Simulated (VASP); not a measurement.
# Ir (R-3m) in VASP: further runs

Runs on Ir. Level: PBEsol. Tasks: single point.

All numbers are computed with VASP 6.6.1; they aren't measurements. Logs are shortened: lines on timing, memory, paths and dates and some standing lists are left out, and cuts for length are marked.

### Step 1. The cell of the first run

Symmetry: R-3m, No. 166, trigonal system. Conventional cell: a = 2.909 Å, b = 2.909 Å, c = 5.635 Å, α = 90.00°, β = 90.00°, γ = 120.00°. Ir (site symmetry -3m) has 12 Ir at 2.52 to 2.91 Å within 3.3 Å.

### Step 2. Single point, PBEsol

Contents of INCAR:

```
PREC = Accurate
ENCUT = 500
EDIFF = 1E-6
ISMEAR = 0
SIGMA = 0.1
LREAL = F
LASPH = T
NELM = 120
ALGO = Normal
ISIF = 2
LWAVE = F
LCHARG = T
GGA = PS
LELF = T
LVHAR = T
NBANDS = 10
GGA_COMPAT = F
```

Contents of KPOINTS:

```
Automatic mesh
0
Gamma
  9 9 9
```

Contents of POSCAR:

```
Ir
1.0
    1.4546275081      0.8398295834      1.8784028890
   -1.4546275081      0.8398295834      1.8784028890
    0.0000000000     -1.6796591668      1.8784028890
Ir
1
Direct
    0.0000000000      0.0000000000      0.0000000000
```

Potentials or basis: VASP PAW PBE potentials, release 64 (Ir).

The run is started by

```console
$ cat potpaw_PBE.64/Ir/POTCAR > POTCAR
$ mpirun -np 1 vasp_std > vasp.out
```

OUTCAR:

```text
PREC = Accurate
   ENCUT = 500
   EDIFF = 1E-6
   ISMEAR = 0
   LREAL = F
   LASPH = T
   NELM = 120
   ISIF = 2
   GGA = PS

 ion  position               nearest neighbor table
   1  0.000  0.000  0.000-

  LATTYP: Found a trigonal (rhomboedric) cell.
 ALAT       =     2.5198516484
 COS(alpha) =     0.3335253405

  Lattice vectors:

 A1 = (   1.4546275081,   0.8398295834,   1.8784028890)
 A2 = (  -1.4546275081,   0.8398295834,   1.8784028890)
 A3 = (   0.0000000000,  -1.6796591668,   1.8784028890)

Analysis of symmetry for initial positions (statically):
=====================================================================
 Subroutine PRICEL returns:
 Original cell was already a primitive cell.

 Routine SETGRP: Setting up the symmetry group for a
 trigonal (rhombohedral) supercell.

 Subroutine GETGRP returns: Found 12 space group operations
 (whereof 12 operations were pure point group operations)
 out of a pool of 12 trial point group operations.

The static configuration has the point symmetry D_3d.

Analysis of symmetry for dynamics (positions and initial velocities):
=====================================================================
 Subroutine PRICEL returns:
 Original cell was already a primitive cell.

 Routine SETGRP: Setting up the symmetry group for a
 trigonal (rhombohedral) supercell.

 Subroutine GETGRP returns: Found 12 space group operations
 (whereof 12 operations were pure point group operations)
 out of a pool of 12 trial point group operations.

The dynamic configuration has the point symmetry D_3d.

 Subroutine INISYM returns: Found 12 space group operations
 (whereof 12 operations are pure point group operations),
 and found     1 'primitive' translations

----------------------------------------------------------------------------------------

                                     Primitive cell

  volume of cell :      13.7684

  direct lattice vectors                    reciprocal lattice vectors
     1.454627508  0.839829583  1.878402889     0.343730610  0.198452960  0.177455718
    -1.454627508  0.839829583  1.878402889    -0.343730610  0.198452960  0.177455718
     0.000000000 -1.679659167  1.878402889     0.000000000 -0.396905920  0.177455718

  length of vectors
     2.519851648  2.519851648  2.519851648     0.434769871  0.434769871  0.434769871

  position of ions in fractional coordinates (direct lattice)
     0.000000000  0.000000000  0.000000000

  ion indices of the primitive-cell ions
   primitive index   ion index
                 1           1

----------------------------------------------------------------------------------------

 KPOINTS: Automatic mesh

Automatic generation of k-mesh.
 Grid dimensions read from file:
 generate k-points for:    9    9    9

 Generating k-lattice:

  Cartesian coordinates                     Fractional coordinates (reciprocal lattice)
     0.038192290  0.022050329  0.019717302     0.111111111  0.000000000  0.000000000
    -0.038192290  0.022050329  0.019717302     0.000000000  0.111111111  0.000000000
     0.000000000 -0.044100658  0.019717302     0.000000000  0.000000000  0.111111111

  Length of vectors
     0.048307763  0.048307763  0.048307763

  Shift w.r.t. Gamma in fractional coordinates (k-lattice)
     0.000000000  0.000000000  0.000000000

 Subroutine IBZKPT returns following result:
 ===========================================

 Found     85 irreducible k-points:

 Following reciprocal coordinates:
            Coordinates               Weight
  0.000000  0.000000  0.000000      1.000000
  0.111111 -0.000000  0.000000      6.000000
  0.222222  0.000000  0.000000      6.000000
  0.333333  0.000000  0.000000      6.000000
  0.444444  0.000000  0.000000      6.000000
  0.111111  0.111111  0.000000      6.000000
[... 16 lines left out ...]
 -0.333333  0.333333  0.000000      6.000000
  0.444444  0.444444  0.000000      6.000000
 [... further k-points ...]
   k-points           NKPTS =     85   k-points in BZ     NKDIM =     85   number of bands    NBANDS=     10
   number of dos      NEDOS =    301   number of ions     NIONS =      1
   total plane-waves  NPLWV =   5832
   dimension x,y,z NGX =    18 NGY =   18 NGZ =   18
   dimension x,y,z NGXF=    36 NGYF=   36 NGZF=   36
   ions per type =               1
   NGX,Y,Z   is equivalent  to a cutoff of  11.88, 11.88, 11.88 a.u.
   NGXF,Y,Z  is equivalent  to a cutoff of  23.75, 23.75, 23.75 a.u.
 SYSTEM =  unknown system
   PREC   = accura    normal or accurate (medium, high low for compatibility)
   ISTART =      0    job   : 0-new  1-cont  2-samecut
   ICHARG =      2    charge: 1-file 2-atom 10-const
   ISPIN  =      1    spin polarized calculation?
   LNONCOLLINEAR =      F non collinear calculations
   LSORBIT =      F    spin-orbit coupling
   LASPH  =      T    aspherical Exc in radial PAW
   ENCUT  =  500.0 eV  36.75 Ry    6.06 a.u.   4.59  4.59  4.59*2*pi/ulx,y,z
   NELM   =    120;   NELMIN=  2; NELMDL= -5     # of ELM steps
   EDIFF  = 0.1E-05   stopping-criterion for ELM
   LREAL  =      F    real-space projection
   EDIFFG = 0.1E-04   stopping-criterion for IOM
   NSW    =      0    number of steps for IOM
   IBRION =     -1    ionic relax: 0-MD 1-quasi-New 2-CG
   NFREE  =      0    steps in history (QN), initial steepest desc. (CG)
   ISIF   =      2    stress and relaxation
   ISYM   =      2    0-nonsym 1-usesym 2-fastsym
   POTIM  = 0.5000    time-step for ionic-motion
   TEBEG  =    0.0;   TEEND  =   0.0 temperature during run
   PSTRESS=    0.0 pullay stress
   NELECT =       9.0000    total number of electrons
   NUPDOWN=      -1.0000    fix difference up-down
   EMIN   =  10.00;   EMAX   =-10.00  energy-range for DOS
   EFERMI =   0.00;   METHOD = LEGACY
   ISMEAR =     0;   SIGMA  =   0.10  broadening in eV -4-tet -1-fermi 0-gaus
   EFERMI_NEDOS =   21; number of points for ismear=-14 and -15
   IALGO  =     38    algorithm
   IMIX   =      4    mixing-type and parameters
     AMIX     =   0.40;   BMIX     =  1.00
     AMIX_MAG =   1.60;   BMIX_MAG =  1.00
  volume/ion in A,a.u.               =      13.77        92.91
  Fermi-wavevector in a.u.,A,eV,Ry     =   1.420784  2.684892 27.465084  2.018627
  Thomas-Fermi vector in A             =   2.541663
   LORBIT       =      0    0 simple, 1 ext, 2 COOP (PROOUT), +10 PAW based schemes
   GGA     = PS    functional components
   LHFCALC =     F    Hartree Fock is set to
   AEXX    =    0.0000 exact exchange contribution
   IVDW    =     0    specifies the selected vdW correction
   LEPSILON=     F    determine dielectric tensor
   LRPA    =     F    only Hartree local field effects (RPA)
 non-spin polarized calculation
 Gauss-broadening in eV      SIGMA  =   0.10
  energy-cutoff  :      500.00
  volume of cell :       13.77
 maximum number of plane-waves:       367
   NGX =  9   NGY =  9   NGZ =  9

 number of electron       9.0000000 magnetization

 Free energy of the ion-electron system (eV)
  ---------------------------------------------------
  ext. energy  EPLUGINS =         0.00000000
  ---------------------------------------------------
  free energy    TOTEN  =        -8.93552598 eV

  energy without entropy =       -8.92680896  energy(sigma->0) =       -8.93116747

 E-fermi :  10.5107     XC(G=0): -14.2103

 val. band max:       10.5054175422   @ k =   0.3333   0.3333  -0.0000
 cond. band min:      10.5212122686   @ k =  -0.3333   0.2222   0.1111
 fundamental gap:      0.0157947264
 Fermi energy:        10.5106877256

 k-point     1 :       0.0000    0.0000    0.0000
  band No.  band energies     occupation
      1      -0.7142      2.00000
      2       4.8407      2.00000
      3       4.8407      2.00000
      4       9.4537      2.00000
      5      10.3265      1.99079
      6      10.3265      1.99079
      7      24.8943      0.00000
      8      28.9686      0.00000
      9      28.9686      0.00000
     10      36.3743      0.00000

 k-point     2 :       0.1111   -0.0000    0.0000
  band No.  band energies     occupation
      1      -0.2185      2.00000
      2       4.9184      2.00000
      3       5.0106      2.00000
      4       9.4267      2.00000
      5      10.1090      2.00000
      6      10.2321      1.99992
      7      25.6045      0.00000
      8      27.5448      0.00000
      9      30.0179      0.00000
     10      36.3668      0.00000

 k-point     3 :       0.2222    0.0000    0.0000
  band No.  band energies     occupation
      1       0.9729      2.00000
      2       5.0277      2.00000
      3       5.5200      2.00000
      4       9.5230      2.00000
      5       9.7919      2.00000
      6      10.2083      1.99998
      7      24.2644      0.00000
      8      27.1834      0.00000
      9      32.7998      0.00000
     10      34.6856      0.00000

 k-point     4 :       0.3333    0.0000    0.0000
  band No.  band energies     occupation
      1       1.9477      2.00000
      2       4.9713      2.00000
      3       6.7833      2.00000
      4       9.4354      2.00000
      5       9.8425      2.00000
      6      10.9378      0.00000
      7      20.8952      0.00000
      8      27.0267      0.00000
      9      31.1727      0.00000
     10      35.9164      0.00000

 k-point     5 :       0.4444    0.0000    0.0000
  band No.  band energies     occupation
      1       2.2228      2.00000
      2       4.8356      2.00000
      3       8.7426      2.00000
      4       9.2968      2.00000
      5      10.1077      2.00000
      6      11.4590      0.00000
      7      18.4550      0.00000
      8      26.0972      0.00000
      9      29.1994      0.00000
     10      34.7020      0.00000

 k-point     6 :       0.1111    0.1111    0.0000
  band No.  band energies     occupation
      1       0.0492      2.00000
      2       4.8738      2.00000
      3       5.4602      2.00000
      4       8.9424      2.00000
      5       9.7167      2.00000
      6      10.3851      1.92428
      7      26.1605      0.00000
      8      28.9241      0.00000
      9      29.0307      0.00000
     10      34.5440      0.00000

 k-point     7 :       0.2222    0.1111    0.0000
  band No.  band energies     occupation
      1       1.1074      2.00000
      2       4.9312      2.00000
      3       5.9348      2.00000
      4       8.6933      2.00000
      5       9.5556      2.00000
      6      10.4139      1.82903
      7      25.8003      0.00000
      8      27.8650      0.00000
      9      31.4345      0.00000
     10      32.9927      0.00000

 k-point     8 :       0.3333    0.1111    0.0000
  band No.  band energies     occupation
      1       2.2370      2.00000
      2       5.1769      2.00000
      3       5.8687      2.00000
      4       9.4288      2.00000
      5       9.7103      2.00000
      6      10.9707      0.00000
      7      22.2445      0.00000
      8      28.1545      0.00000
      9      30.9074      0.00000
     10      34.0347      0.00000

 k-point     9 :       0.4444    0.1111    0.0000
  band No.  band energies     occupation
      1       2.6494      2.00000
      2       5.0232      2.00000
      3       6.8592      2.00000
      4       9.3368      2.00000
      5      10.5641      0.44976
      6      12.2947      0.00000
      7      18.9809      0.00000
      8      26.9263      0.00000
      9      29.3492      0.00000
     10      33.9053      0.00000
[... 118 lines left out ...]
 k-point    19 :      -0.2222    0.2222    0.0000
  band No.  band energies     occupation
      1       2.9655      2.00000
      2       5.4538      2.00000
      3       5.5236      2.00000
      4       9.3572      2.00000
      5       9.6347      2.00000
      6      11.5120      0.00000
      7      22.7412      0.00000
      8      25.2206      0.00000
      9      30.6950      0.00000
     10      33.2789      0.00000

 k-point    20 :       0.3333    0.3333   -0.0000
  band No.  band energies     occupation
      1       2.8941      2.00000
      2       3.7686      2.00000
      3       8.6340      2.00000
      4       9.7183      2.00000
      5      10.5054      1.05941
      6      11.0353      0.00000
      7      23.9022      0.00000
      8      26.3036      0.00000
      9      29.3435      0.00000
     10      31.0907      0.00000

 k-point    21 :       0.4444    0.3333   -0.0000
  band No.  band energies     occupation
      1       2.9848      2.00000
      2       3.4954      2.00000
      3       8.8427      2.00000
      4      10.5892      0.26700
      5      11.0233      0.00000
      6      13.1223      0.00000
      7      20.6176      0.00000
      8      24.9284      0.00000
      9      28.5232      0.00000
     10      32.0739      0.00000

 k-point    22 :      -0.4444    0.3333    0.0000
  band No.  band energies     occupation
      1       3.2785      2.00000
      2       3.7772      2.00000
      3       8.3716      2.00000
      4      10.3660      1.95929
      5      11.0778      0.00000
      6      16.1245      0.00000
      7      17.4329      0.00000
      8      23.5255      0.00000
      9      28.8304      0.00000
     10      33.9438      0.00000

 k-point    23 :      -0.3333    0.3333    0.0000
  band No.  band energies     occupation
      1       3.5996      2.00000
      2       4.5635      2.00000
      3       7.3524      2.00000
      4       9.9800      2.00000
      5      10.5053      1.06022
      6      13.9264      0.00000
      7      20.3583      0.00000
      8      22.1289      0.00000
      9      31.3836      0.00000
     10      32.2548      0.00000

 k-point    24 :       0.4444    0.4444    0.0000
  band No.  band energies     occupation
      1       2.5389      2.00000
      2       3.1235      2.00000
      3      10.7902      0.00008
      4      11.1858      0.00000
      5      12.1333      0.00000
      6      12.9848      0.00000
      7      20.4853      0.00000
      8      23.0049      0.00000
      9      26.7338      0.00000
     10      30.9807      0.00000

 [... further k-points ...]
[... 5 lines left out ...]
  --------------------------------------------------------------------------------------
  -------------------------------------------------------------------------------------
  Total        0.0658410      0.0658410      9.2707673      0.0000000      0.0000000      0.0000000
  in kB        7.6616830      7.6616830   1078.8058728      0.0000000      0.0000000      0.0000000
  external PRESSURE =     364.7097463 kB  Pullay stress =       0.0000000 kB

 VOLUME and BASIS-vectors are now :
 -----------------------------------------------------------------------------
  energy-cutoff  :      500.00
  volume of cell :       13.77
      direct lattice vectors                 reciprocal lattice vectors
     1.454627508  0.839829583  1.878402889     0.343730610  0.198452960  0.177455718
    -1.454627508  0.839829583  1.878402889    -0.343730610  0.198452960  0.177455718
     0.000000000 -1.679659167  1.878402889     0.000000000 -0.396905920  0.177455718

 POSITION                                       TOTAL-FORCE (eV/Angst)
 -----------------------------------------------------------------------------------
      0.00000      0.00000      0.00000         0.000000      0.000000      0.000000
 -----------------------------------------------------------------------------------
    total drift:                               -0.000000     -0.000000     -0.000000

  FREE ENERGIE OF THE ION-ELECTRON SYSTEM (eV)
  ---------------------------------------------------
  free  energy   TOTEN  =        -8.9355259838 eV

  energy  without entropy=       -8.9268089553  energy(sigma->0) =       -8.93116747
```

Run time: 7.1 s. Hardware: 1 thread of Intel Xeon 6975P-C, shared host; peak memory 0.12 GiB.

What came out:

| Property | Result |
| --- | --- |
| Free energy | -8.9355 eV |
| Pressure | 36.5 GPa |

Levels at points of the mesh, in eV from the Fermi level:
```
           k point  band 3  band 4  band 5  band 6  band 7  band 8
(0.00, 0.00, 0.00)   -5.67   -1.06   -0.18   -0.18   14.38   18.46
```

Caveat: the PAW data sets were made with another functional, which shifts forces and pressure a little; spin-orbit coupling is left out, which moves the levels of the heavy elements.

### Step 3. Single point, PBEsol

Contents of INCAR:

```
SYSTEM = Ir
PREC = Accurate
ENCUT = 500
EDIFF = 1E-6
ISMEAR = 0
SIGMA = 0.1
LREAL = .False.
LASPH = .True.
NELM = 120
ALGO = Normal
ISIF = 2
LWAVE = .False.
LCHARG = .False.
GGA = PS
NBANDS = 16
GGA_COMPAT = .False.
```

Contents of KPOINTS:

```
Automatic mesh
0
Gamma
  6 6 6
  0 0 0
```

Contents of POSCAR:

```
Ir
1.0
    1.6699399464      0.9641402776      3.0967034164
   -1.6699399464      0.9641402776      3.0967034164
    0.0000000000     -1.9282805552      3.0967034164
Ir
2
Direct
    0.2275400000      0.2275400000      0.2275400000
    0.7724600000      0.7724600000      0.7724600000
```

Potentials or basis: VASP PAW PBE potentials, release 64 (Ir).

The run is started by

```console
$ cat potpaw_PBE.64/Ir/POTCAR > POTCAR
$ mpirun -np 1 vasp_std > vasp.out
```

Wall time 12 s (1 thread of Intel Xeon 6975P-C, shared host); peak memory 0.16 GiB.

The run converged. Its results:

```
Free energy            : -15.9487 eV
Pressure               : 62.7 GPa
Largest force          : 5.983 eV/Å
Band gap on the k mesh : zero (band 9 reaches 10.88 eV, above the bottom of band 10 at 9.13 eV)
```

Forces in eV/Å, atoms in the order of the input:
```
Ir   0.000  0.000  5.983
Ir   0.000  0.000 -5.983
```

Stress tensor (GPa, compression positive):
```
74.08  0.00  0.00
 0.00 74.08  0.00
 0.00  0.00 39.80
```

Levels at points of the mesh, in eV from the Fermi level:
```csv
k point,band 6,band 7,band 8,band 9,band 10,band 11,band 12,band 13
"(0.00, 0.00, 0.00)",-6.79,-0.63,1.33,1.33,3.37,3.37,9.66,11.10
"(0.50, 0.00, 0.00)",-4.03,-3.82,-2.54,-0.13,0.17,0.18,0.82,9.86
"(0.50, 0.50, 0.00)",-2.46,-2.03,-1.90,-1.40,0.52,3.14,4.46,5.58
"(0.50, 0.50, 0.50)",-5.38,-2.79,-1.06,-1.06,-0.38,-0.38,0.49,14.10
```

Caveat: the k points lie up to 0.38 Å⁻¹ apart; the PAW data sets were made with another functional, which shifts forces and pressure a little; spin-orbit coupling is left out, which moves the levels of the heavy elements.
